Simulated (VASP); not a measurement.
AlGa3N2: single point with PBE

AlGa3N2:

```
Al Ga N
1.0
     4.46018    0.00000    0.00000
     0.00000    3.21043    0.00000
    -0.56460    0.00000    5.96664
Al Ga N
1 3 2
Cartesian
  0.9643 1.6052 4.7586
  3.6741 0.0000 0.1895
  1.4491 1.6052 2.0074
  3.6587 0.0000 3.4932
  0.3944 1.6052 0.3505
  2.5977 0.0000 1.8798
```

The cell was generated, and may not be a known phase.

```
Program                : VASP 6.6.1
Task                   : single point
Functional             : PBE
Potentials or basis    : VASP PAW PBE potentials, release 64 (Al, Ga_d, N)
Cutoff                 : 600 eV
k mesh                 : 4 × 6 × 4
Occupations            : gaussian, width 0.1 eV
Spin                   : collinear spin, ferromagnetic start
Starting moments       : [0.0, 0.0, 0.0, 0.0, 1.0, 1.0] μB
Dipole correction      : no
Further INCAR settings : ALGO = Normal; EDIFF = 1e-06; NBANDS = 39
```

```yaml
Pressure: 0.0 GPa
Largest_force: 0.047 eV/Å
Band_gap_on_the_k_mesh: zero (filled and empty bands overlap)
Net_moment: 0.00 μB per cell
Valence_electrons_inside_the_program's_atomic_spheres: Al 0.75; Ga 11.68, 11.72, 11.67; N 3.71, 3.69
```

Forces in eV/Å, atoms in the order of the input:
```
Al  -0.028  0.000  0.017
Ga   0.004  0.000  0.009
Ga   0.005  0.000  0.024
Ga   0.012  0.000  0.015
N    0.020  0.000 -0.042
N   -0.013  0.000 -0.023
```

Stress tensor (GPa, compression positive):
```
 0.20  0.00  0.06
 0.00  0.05  0.00
 0.06  0.00 -0.16
```

Levels at points of the mesh, in eV from the Fermi level:
Spin up:
```
           k point  band 22  band 23  band 24  band 25  band 26  band 27  band 28  band 29  band 30  band 31
(0.00, 0.00, 0.00)    -3.61    -3.45    -2.13    -2.04    -0.50     1.32     2.16     3.79     4.90     4.97
(0.50, 0.00, 0.00)    -2.77    -2.63    -2.48    -2.05     0.36     1.33     3.47     3.78     5.54     6.19
(0.00, 0.50, 0.00)    -4.37    -4.28    -2.89    -2.84    -0.43     0.05     1.89     2.24     2.45     3.84
(0.50, 0.50, 0.00)    -4.40    -4.14    -3.62    -3.14    -2.60    -1.21     2.13     2.82     4.17     4.71
(0.00, 0.00, 0.50)    -3.66    -3.37    -2.91    -2.13    -0.61     0.66     1.51     4.07     4.73     5.12
(0.50, 0.00, 0.50)    -3.83    -2.94    -2.78    -2.59    -0.30     0.93     3.29     3.83     5.24     6.15
(0.00, 0.50, 0.50)    -4.28    -4.27    -3.32    -2.87     0.06     0.53     1.02     1.71     2.95     3.56
(0.50, 0.50, 0.50)    -5.00    -4.84    -1.95    -1.87    -1.49    -0.53     1.48     1.52     3.50     3.74
```
Spin down:
| k point | band 23 | band 24 | band 25 | band 26 | band 27 | band 28 | band 29 | band 30 |
| --- | --- | --- | --- | --- | --- | --- | --- | --- |
| (0.00, 0.00, 0.00) | -3.45 | -2.13 | -2.04 | -0.50 | 1.32 | 2.16 | 3.79 | 4.90 |
| (0.50, 0.00, 0.00) | -2.63 | -2.48 | -2.05 | 0.36 | 1.33 | 3.47 | 3.78 | 5.54 |
| (0.00, 0.50, 0.00) | -4.28 | -2.89 | -2.84 | -0.43 | 0.05 | 1.89 | 2.24 | 2.45 |
| (0.50, 0.50, 0.00) | -4.14 | -3.62 | -3.14 | -2.60 | -1.21 | 2.13 | 2.82 | 4.17 |
| (0.00, 0.00, 0.50) | -3.37 | -2.91 | -2.13 | -0.61 | 0.66 | 1.51 | 4.07 | 4.73 |
| (0.50, 0.00, 0.50) | -2.94 | -2.78 | -2.60 | -0.30 | 0.92 | 3.29 | 3.83 | 5.24 |
| (0.00, 0.50, 0.50) | -4.27 | -3.32 | -2.87 | 0.06 | 0.53 | 1.02 | 1.71 | 2.95 |
| (0.50, 0.50, 0.50) | -4.84 | -1.95 | -1.87 | -1.49 | -0.53 | 1.48 | 1.52 | 3.50 |

Run time: 8.6 min on 1 thread of Intel Xeon 8259CL, on a shared host, peak memory 0.41 GiB.
